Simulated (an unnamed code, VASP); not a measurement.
# Two plane-wave programs on ZnO

File INCAR:

```
  PREC = Accurate
  ENCUT = 520
  EDIFF = 1E-6
  ISMEAR = 0
  SIGMA = 0.05
  LREAL = F
  LASPH = T
  NELM = 120
  ALGO = Normal
  ISIF = 2
  LWAVE = F
  LCHARG = F
  LDIPOL = T
  IDIPOL = 3
  DIPOL = 0.5 0.5 0.365
  GGA = PE
  IVDW = 12
  NBANDS = 26
  GGA_COMPAT = F
  NELMDL = -8
```

KPOINTS

```
regular mesh
0
Gamma
  9 9 1
```

The input POSCAR:

```
ZnO
1.0
    3.2718507611      0.0000000000      0.0000000000
   -1.6359253806      2.8335058765      0.0000000000
    0.0000000000      0.0000000000     17.5000000000
Zn O
2 2
Direct
    0.3333333333      0.6666666667      0.2571428571
    1.0000000000      0.0000000000      0.4725714286
    0.6666666667      0.3333333333      0.2571428571
    1.3333333333     -0.3333333333      0.4725714286
```

Input for the unnamed code:

```yaml
crystal:
  lattice:
    - [3.2718507611, 0.0, 0.0]
    - [-1.6359253806, 2.8335058765, 0.0]
    - [0.0, 0.0, 17.5]
  atoms:
    - { symbol: Zn, position: [0.3333333333, 0.6666666667, 0.2571428571] }
    - { symbol: O, position: [0.6666666667, 0.3333333333, 0.2571428571] }
    - { symbol: Zn, position: [1.0, 0.0, 0.4725714286] }
    - { symbol: O, position: [1.3333333333, -0.3333333333, 0.4725714286] }
basis:
  ecutwfc: 420
kpoints:
  mp_grid: { grid: [9, 9, 1] }
hamiltonian:
  xc: pbe
  pseudopotentials: { kind: paw, paw: { folder: soft_1 } }
  dispersion: d3bj
scf:
  occupations: { method: gaussian, width: 0.05 }
output:
  forces: true
  eigenvalues: true
efield:
  axis: 3
  dipole_correction: true
  ramp_width: 0.04
```

Alike in both runs: task single point; functional PBE; dispersion D3(BJ); k mesh 9 × 9 × 1; occupations gaussian, width 0.05 eV; no spin polarisation.

```csv
,VASP,unnamed code
version,VASP 6.6.1,unnamed code
potentials or method,"VASP PAW PBE potentials, release 64 (Zn, O), cutoff 520 eV","scalar-relativistic, plane waves, PAW"
valence electrons in the cell,36,36
```

```csv
,VASP,unnamed code,unnamed code less VASP
gap on the k mesh at the Fermi level (eV),1.26,1.25,-0.009
least direct gap on the mesh (eV),1.26,1.25,-0.009
rms of the force components (eV/Å),0.045,0.045,-0.0001
```

How long it took:

|  | unnamed code | VASP |
| --- | --- | --- |
| wall time | 3.9 s | not given |
| run on | 1 thread | 1 core |
| processor | AMD EPYC 7R43 (Zen 3) | Intel Xeon Platinum 8259CL (Skylake/Cascade Lake) |
| launch command | `dft run input.yaml --threads 1 --pin off --max-ram 3072MiB --backend cpu --events-out ev --progress --plain --runs-dir out` | `mpirun -np 1 vasp_std > vasp.out` |

Each run was timed once on a shared host, so it is rough. A time includes anything else that the run computed. The unnamed code was a development build.
